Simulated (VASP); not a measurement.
# RaSe (F-43m) in VASP: notebook

The runs below take RaSe through single point, with PBEsol.

All numbers are computed with VASP 6.6.1; they aren't measurements. Logs are shortened: lines on timing, memory, paths and dates and some standing lists are left out, and cuts for length are marked.

## (1) The cell of the first run

Symmetry: F-43m, No. 216, cubic system. The conventional cell has a = 7.576 Å, b = 7.576 Å, c = 7.576 Å, α = 90.00°, β = 90.00°, γ = 90.00°. Within 4.3 Å of Ra (site symmetry -43m) lie 4 Se at 3.28 Å. Se (site symmetry -43m) has 4 Ra at 3.28 Å within 4.3 Å.

## (2) Single point, PBEsol (54.36 Å³/atom)

Input file INCAR:

```
SYSTEM = RaSe
PREC = Accurate
ENCUT = 500
EDIFF = 1E-6
ISMEAR = 0
SIGMA = 0.05
LREAL = .False.
LASPH = .True.
NELM = 120
ALGO = Normal
ISIF = 2
LWAVE = .False.
LCHARG = .True.
GGA = PS
LELF = .True.
LVHAR = .True.
NBANDS = 15
GGA_COMPAT = .False.
```

Input file KPOINTS:

```
Automatic mesh
0
Gamma
  4 4 4
  0 0 0
```

Input file POSCAR:

```
RaSe
1.0
    0.0000000000      3.7881505589      3.7881505589
    3.7881505589      0.0000000000      3.7881505589
    3.7881505589      3.7881505589      0.0000000000
Ra Se
1 1
Direct
    0.0000000000      0.0000000000      0.0000000000
    0.2500000000      0.2500000000      0.2500000000
```

Potentials or basis: VASP PAW PBE potentials, release 64 (Ra_sv, Se).

Command:

```
> cat potpaw_PBE.64/Ra_sv/POTCAR potpaw_PBE.64/Se/POTCAR > POTCAR
> mpirun -np 1 vasp_std > vasp.out
```

OUTCAR:

```text
SYSTEM = RaSe
   PREC = Accurate
   ENCUT = 500
   EDIFF = 1E-6
   ISMEAR = 0
   LREAL = .False.
   LASPH = .True.
   NELM = 120
   ISIF = 2
   GGA = PS

 ion  position               nearest neighbor table
   1  0.000  0.000  0.000-
   2  0.250  0.250  0.250-

  LATTYP: Found a face centered cubic cell.
 ALAT       =     7.5763011178

  Lattice vectors:

 A1 = (   0.0000000000,   3.7881505589,   3.7881505589)
 A2 = (   3.7881505589,   0.0000000000,   3.7881505589)
 A3 = (   3.7881505589,   3.7881505589,   0.0000000000)

Analysis of symmetry for initial positions (statically):
=====================================================================
 Subroutine PRICEL returns:
 Original cell was already a primitive cell.

 Routine SETGRP: Setting up the symmetry group for a
 face centered cubic supercell.

 Subroutine GETGRP returns: Found 24 space group operations
 (whereof 24 operations were pure point group operations)
 out of a pool of 48 trial point group operations.

The static configuration has the point symmetry T_d .

Analysis of symmetry for dynamics (positions and initial velocities):
=====================================================================
 Subroutine PRICEL returns:
 Original cell was already a primitive cell.

 Routine SETGRP: Setting up the symmetry group for a
 face centered cubic supercell.

 Subroutine GETGRP returns: Found 24 space group operations
 (whereof 24 operations were pure point group operations)
 out of a pool of 48 trial point group operations.

The dynamic configuration has the point symmetry T_d .

 Subroutine INISYM returns: Found 24 space group operations
 (whereof 24 operations are pure point group operations),
 and found     1 'primitive' translations

----------------------------------------------------------------------------------------

                                     Primitive cell

  volume of cell :     108.7206

  direct lattice vectors                    reciprocal lattice vectors
     0.000000000  3.788150559  3.788150559    -0.131990530  0.131990530  0.131990530
     3.788150559  0.000000000  3.788150559     0.131990530 -0.131990530  0.131990530
     3.788150559  3.788150559  0.000000000     0.131990530  0.131990530 -0.131990530

  length of vectors
     5.357253897  5.357253897  5.357253897     0.228614304  0.228614304  0.228614304

  position of ions in fractional coordinates (direct lattice)
     0.000000000  0.000000000  0.000000000
     0.250000000  0.250000000  0.250000000

  ion indices of the primitive-cell ions
   primitive index   ion index
                 1           1
                 2           2

----------------------------------------------------------------------------------------

 KPOINTS: Automatic mesh

Automatic generation of k-mesh.
 Grid dimensions read from file:
 generate k-points for:    4    4    4

 Generating k-lattice:

  Cartesian coordinates                     Fractional coordinates (reciprocal lattice)
    -0.032997633  0.032997633  0.032997633     0.250000000  0.000000000  0.000000000
     0.032997633 -0.032997633  0.032997633     0.000000000  0.250000000  0.000000000
     0.032997633  0.032997633 -0.032997633     0.000000000  0.000000000  0.250000000

  Length of vectors
     0.057153576  0.057153576  0.057153576

  Shift w.r.t. Gamma in fractional coordinates (k-lattice)
     0.000000000  0.000000000  0.000000000

 Subroutine IBZKPT returns following result:
 ===========================================

 Found      8 irreducible k-points:

 Following reciprocal coordinates:
            Coordinates               Weight
  0.000000  0.000000  0.000000      1.000000
  0.250000  0.000000  0.000000      8.000000
  0.500000  0.000000  0.000000      4.000000
  0.250000  0.250000  0.000000      6.000000
  0.500000  0.250000  0.000000     24.000000
 -0.250000  0.250000  0.000000     12.000000
  0.500000  0.500000  0.000000      3.000000
 -0.250000  0.500000  0.250000      6.000000
   k-points           NKPTS =      8   k-points in BZ     NKDIM =      8   number of bands    NBANDS=     15
   number of dos      NEDOS =    301   number of ions     NIONS =      2
   total plane-waves  NPLWV =  64000
   dimension x,y,z NGX =    40 NGY =   40 NGZ =   40
   dimension x,y,z NGXF=    80 NGYF=   80 NGZF=   80
   ions per type =               1   1
   NGX,Y,Z   is equivalent  to a cutoff of  12.41, 12.41, 12.41 a.u.
   NGXF,Y,Z  is equivalent  to a cutoff of  24.83, 24.83, 24.83 a.u.
 SYSTEM =  RaSe
   PREC   = accura    normal or accurate (medium, high low for compatibility)
   ISTART =      0    job   : 0-new  1-cont  2-samecut
   ICHARG =      2    charge: 1-file 2-atom 10-const
   ISPIN  =      1    spin polarized calculation?
   LNONCOLLINEAR =      F non collinear calculations
   LSORBIT =      F    spin-orbit coupling
   LASPH  =      T    aspherical Exc in radial PAW
   ENCUT  =  500.0 eV  36.75 Ry    6.06 a.u.   9.77  9.77  9.77*2*pi/ulx,y,z
   NELM   =    120;   NELMIN=  2; NELMDL= -5     # of ELM steps
   EDIFF  = 0.1E-05   stopping-criterion for ELM
   LREAL  =      F    real-space projection
   EDIFFG = 0.1E-04   stopping-criterion for IOM
   NSW    =      0    number of steps for IOM
   IBRION =     -1    ionic relax: 0-MD 1-quasi-New 2-CG
   NFREE  =      0    steps in history (QN), initial steepest desc. (CG)
   ISIF   =      2    stress and relaxation
   ISYM   =      2    0-nonsym 1-usesym 2-fastsym
   POTIM  = 0.5000    time-step for ionic-motion
   TEBEG  =    0.0;   TEEND  =   0.0 temperature during run
   PSTRESS=    0.0 pullay stress
   NELECT =      16.0000    total number of electrons
   NUPDOWN=      -1.0000    fix difference up-down
   EMIN   =  10.00;   EMAX   =-10.00  energy-range for DOS
   EFERMI =   0.00;   METHOD = LEGACY
   ISMEAR =     0;   SIGMA  =   0.05  broadening in eV -4-tet -1-fermi 0-gaus
   EFERMI_NEDOS =   21; number of points for ismear=-14 and -15
   IALGO  =     38    algorithm
   IMIX   =      4    mixing-type and parameters
     AMIX     =   0.40;   BMIX     =  1.00
     AMIX_MAG =   1.60;   BMIX_MAG =  1.00
  volume/ion in A,a.u.               =      54.36       366.84
  Fermi-wavevector in a.u.,A,eV,Ry     =   0.864326  1.633339 10.164362  0.747059
  Thomas-Fermi vector in A             =   1.982406
   LORBIT       =      0    0 simple, 1 ext, 2 COOP (PROOUT), +10 PAW based schemes
   GGA     = PS    functional components
   LHFCALC =     F    Hartree Fock is set to
   AEXX    =    0.0000 exact exchange contribution
   IVDW    =     0    specifies the selected vdW correction
   LEPSILON=     F    determine dielectric tensor
   LRPA    =     F    only Hartree local field effects (RPA)
 non-spin polarized calculation
 Gauss-broadening in eV      SIGMA  =   0.05
  energy-cutoff  :      500.00
  volume of cell :      108.72
 maximum number of plane-waves:      2788
   NGX = 19   NGY = 19   NGZ = 19

 number of electron      16.0000003 magnetization

 Free energy of the ion-electron system (eV)
  ---------------------------------------------------
  ext. energy  EPLUGINS =         0.00000000
  ---------------------------------------------------
  free energy    TOTEN  =        -8.64861291 eV

  energy without entropy =       -8.64861291  energy(sigma->0) =       -8.64861291

 E-fermi :   0.2923     XC(G=0):  -7.0668

 val. band max:        0.0225515788   @ k =  -0.2500   0.5000   0.2500
 cond. band min:       1.8813884007   @ k =   0.0000   0.0000   0.0000
 fundamental gap:      1.8588368219
 Fermi energy:         0.2923306269

 k-point     1 :       0.0000    0.0000    0.0000
  band No.  band energies     occupation
      1     -28.4916      2.00000
      2     -10.3239      2.00000
      3     -10.2063      2.00000
      4     -10.2063      2.00000
      5     -10.2063      2.00000
      6      -0.5689      2.00000
      7      -0.5689      2.00000
      8      -0.5689      2.00000
      9       1.8814      0.00000
     10       4.9401      0.00000
     11       4.9401      0.00000
     12       6.3605      0.00000
     13       6.3605      0.00000
     14       6.3605      0.00000
     15       8.9814      0.00000

 k-point     2 :       0.2500    0.0000    0.0000
  band No.  band energies     occupation
      1     -28.4896      2.00000
      2     -10.9041      2.00000
      3     -10.2235      2.00000
      4     -10.2235      2.00000
      5      -9.6038      2.00000
      6      -0.7528      2.00000
      7      -0.4504      2.00000
      8      -0.4504      2.00000
      9       3.0230      0.00000
     10       4.6557      0.00000
     11       4.6557      0.00000
     12       5.8161      0.00000
     13       6.6540      0.00000
     14       7.0754      0.00000
     15       7.0754      0.00000

 k-point     3 :       0.5000    0.0000    0.0000
  band No.  band energies     occupation
      1     -28.4875      2.00000
      2     -11.1560      2.00000
      3     -10.2406      2.00000
      4     -10.2406      2.00000
      5      -9.3366      2.00000
      6      -0.6921      2.00000
      7      -0.3413      2.00000
      8      -0.3413      2.00000
      9       4.0356      0.00000
     10       4.4140      0.00000
     11       4.9859      0.00000
     12       4.9859      0.00000
     13       6.1097      0.00000
     14       6.1097      0.00000
     15       7.6116      0.00000
[... 55 lines left out ...]
 k-point     7 :       0.5000    0.5000    0.0000
  band No.  band energies     occupation
      1     -28.4861      2.00000
      2     -11.2579      2.00000
      3     -10.2904      2.00000
      4     -10.2904      2.00000
      5      -9.1367      2.00000
      6      -1.1236      2.00000
      7       0.0161      2.00000
      8       0.0161      2.00000
      9       3.2531      0.00000
     10       4.1743      0.00000
     11       6.0559      0.00000
     12       6.0559      0.00000
     13       6.2235      0.00000
     14       6.9396      0.00000
     15       7.5373      0.00000

 k-point     8 :      -0.2500    0.5000    0.2500
  band No.  band energies     occupation
      1     -28.4860      2.00000
      2     -11.2425      2.00000
      3     -10.3281      2.00000
      4     -10.2920      2.00000
      5      -9.1118      2.00000
      6      -0.7687      2.00000
      7      -0.4138      2.00000
      8       0.0226      2.00000
      9       3.2421      0.00000
     10       4.1277      0.00000
     11       5.6541      0.00000
     12       5.9574      0.00000
     13       6.8438      0.00000
     14       7.2567      0.00000
     15       7.2818      0.00000

------------------------ aborting loop because EDIFF is reached ----------------------------------------

  FORCE on cell =-STRESS in cart. coord.  units (eV):
  Direction    XX          YY          ZZ          XY          YZ          ZX
  --------------------------------------------------------------------------------------
  -------------------------------------------------------------------------------------
  Total       -0.9141233     -0.9141233     -0.9141233      0.0000000      0.0000000      0.0000000
  in kB      -13.4711191    -13.4711191    -13.4711191      0.0000000      0.0000000      0.0000000
  external PRESSURE =     -13.4711191 kB  Pullay stress =       0.0000000 kB

 VOLUME and BASIS-vectors are now :
 -----------------------------------------------------------------------------
  energy-cutoff  :      500.00
  volume of cell :      108.72
      direct lattice vectors                 reciprocal lattice vectors
     0.000000000  3.788150559  3.788150559    -0.131990530  0.131990530  0.131990530
     3.788150559  0.000000000  3.788150559     0.131990530 -0.131990530  0.131990530
     3.788150559  3.788150559  0.000000000     0.131990530  0.131990530 -0.131990530

 POSITION                                       TOTAL-FORCE (eV/Angst)
 -----------------------------------------------------------------------------------
      0.00000      0.00000      0.00000         0.000000      0.000000      0.000000
      1.89408      1.89408      1.89408        -0.000000     -0.000000     -0.000000
 -----------------------------------------------------------------------------------
    total drift:                                0.000000      0.000000      0.000000

  FREE ENERGIE OF THE ION-ELECTRON SYSTEM (eV)
  ---------------------------------------------------
  free  energy   TOTEN  =        -8.6486129089 eV

  energy  without entropy=       -8.6486129089  energy(sigma->0) =       -8.64861291
```

Run time: 35 s. Hardware: 1 thread of AMD EPYC 7R43 (Zen 3), shared host; peak memory 0.21 GiB.

What came out:

| Quantity | Value |
| --- | --- |
| Free energy | -8.6486 eV |
| Pressure | -1.3 GPa |
| Band gap on the k mesh | 1.86 eV (least direct gap 2.45 eV) |

Caveat: the PAW data sets were made with another functional, which shifts forces and pressure a little; spin-orbit coupling is left out, which moves the levels of the heavy elements.

## (3) Single point, PBEsol (57.22 Å³/atom)

This run uses another cell than the first one, of 57.22 Å³/atom.

Input file INCAR:

```
SYSTEM = RaSe
PREC = Accurate ; ENCUT = 500
EDIFF = 1E-6 ; ISMEAR = 0
SIGMA = 0.05 ; LREAL = .False.
LASPH = .True. ; NELM = 120
ALGO = Normal ; ISIF = 2
LWAVE = .False. ; LCHARG = .True.
GGA = PS ; LELF = .True.
LVHAR = .True. ; NBANDS = 15
GGA_COMPAT = .False.
```

KPOINTS is that of step 2.

Input file POSCAR:

```
RaSe
1.0
    0.0000000000      3.8534763372      3.8534763372
    3.8534763372      0.0000000000      3.8534763372
    3.8534763372      3.8534763372      0.0000000000
Ra Se
1 1
Direct
    0.0000000000      0.0000000000      0.0000000000
    0.2500000000      0.2500000000      0.2500000000
```

Potentials or basis: VASP PAW PBE potentials, release 64 (Ra_sv, Se).

Command:

```
> cat potpaw_PBE.64/Ra_sv/POTCAR potpaw_PBE.64/Se/POTCAR > POTCAR
> mpirun -np 1 vasp_std > vasp.out
```

Wall time 30 s (1 thread of AMD EPYC 7R43 (Zen 3), shared host); peak memory 0.2 GiB.

Results (log left out):

| Item | Value |
| --- | --- |
| Free energy | -8.5858 eV |
| Pressure | -2.2 GPa |
| Band gap on the k mesh | 1.81 eV (least direct gap 2.33 eV) |

Levels at points of the mesh, in eV from the valence-band top:
```
           k point  band 5  band 6  band 7  band 8  band 9  band 10  band 11  band 12
(0.00, 0.00, 0.00)  -10.27   -0.51   -0.51   -0.51    1.81     4.85     4.85     6.22
(0.50, 0.00, 0.00)   -9.47   -0.68   -0.31   -0.31    3.94     4.31     4.88     4.88
(0.50, 0.50, 0.00)   -9.30   -1.05   -0.01   -0.01    3.22     4.11     5.90     5.90
```

Caveat: the PAW data sets were made with another functional, which shifts forces and pressure a little; spin-orbit coupling is left out, which moves the levels of the heavy elements. A k mesh can miss the band edges.

## (4) Single point, PBEsol (60.23 Å³/atom)

This run uses another cell than the first one, of 60.23 Å³/atom.

Input file INCAR:

```
ALGO     = Normal         # electronic algorithm
EDIFF    = 1E-6           # SCF threshold, eV
ENCUT    = 500            # plane-wave cutoff, eV
GGA      = PS             # functional
GGA_COMPAT= F            
ISIF     = 2              # what is computed and relaxed
ISMEAR   = 0              # smearing method
LASPH    = T              # aspherical terms in the spheres
LCHARG   = F              # write CHGCAR
LREAL    = F              # projectors in reciprocal space
LWAVE    = F              # write WAVECAR
NBANDS   = 15             # bands
NELM     = 120            # most SCF steps
PREC     = Accurate       # precision mode
SIGMA    = 0.05           # smearing width, eV
```

Input file KPOINTS:

```
k-points
0
Gamma
  4 4 4
```

Input file POSCAR:

```
RaSe
1.0
    0.0000000000      3.9199286434      3.9199286434
    3.9199286434      0.0000000000      3.9199286434
    3.9199286434      3.9199286434      0.0000000000
Ra Se
1 1
Direct
    0.0000000000      0.0000000000      0.0000000000
    0.2500000000      0.2500000000      0.2500000000
```

Command:

```
> cat potpaw_PBE.64/Ra_sv/POTCAR potpaw_PBE.64/Se/POTCAR > POTCAR
> mpirun -np 1 vasp_std > vasp.out
```

It took 24 s on 1 thread of AMD EPYC 7R43 (Zen 3), shared host; peak memory 0.2 GiB.

It converged, with:

```
Free energy            : -8.4923 eV
Pressure               : -2.8 GPa
Band gap on the k mesh : 1.76 eV (least direct gap 2.21 eV)
```

Levels at points of the mesh, in eV from the valence-band top:
```csv
k point,band 6,band 7,band 8,band 9,band 10,band 11
"(0.00, 0.00, 0.00)",-0.44,-0.44,-0.44,1.76,4.77,4.77
"(0.50, 0.00, 0.00)",-0.64,-0.27,-0.27,3.85,4.23,4.80
"(0.50, 0.50, 0.00)",-0.96,-0.01,-0.01,3.21,4.05,5.76
```

Caveat: the PAW data sets were made with another functional, which shifts forces and pressure a little; spin-orbit coupling is left out, which moves the levels of the heavy elements.

## (5) Overview

```csv
cell,gap on the mesh (eV),pressure (GPa)
"a = 5.357 Å, angles 60.0°, 2 atoms",1.86,-1.3
"a = 5.450 Å, angles 60.0°, 2 atoms",1.81,-2.2
"a = 5.544 Å, angles 60.0°, 2 atoms",1.76,-2.8
```

Alike in all rows: task single point; level PBEsol; potentials or basis VASP PAW PBE potentials, release 64 (Ra_sv, Se); no spin polarisation; k mesh 4 × 4 × 4; cutoff (eV) 500; smearing gaussian 0.05 eV.

Caveats: the PAW data sets were made with another functional, which shifts forces and pressure a little; spin-orbit coupling is left out, which moves the levels of the heavy elements.

Absolute energies hang on the potentials; compare differences alone.
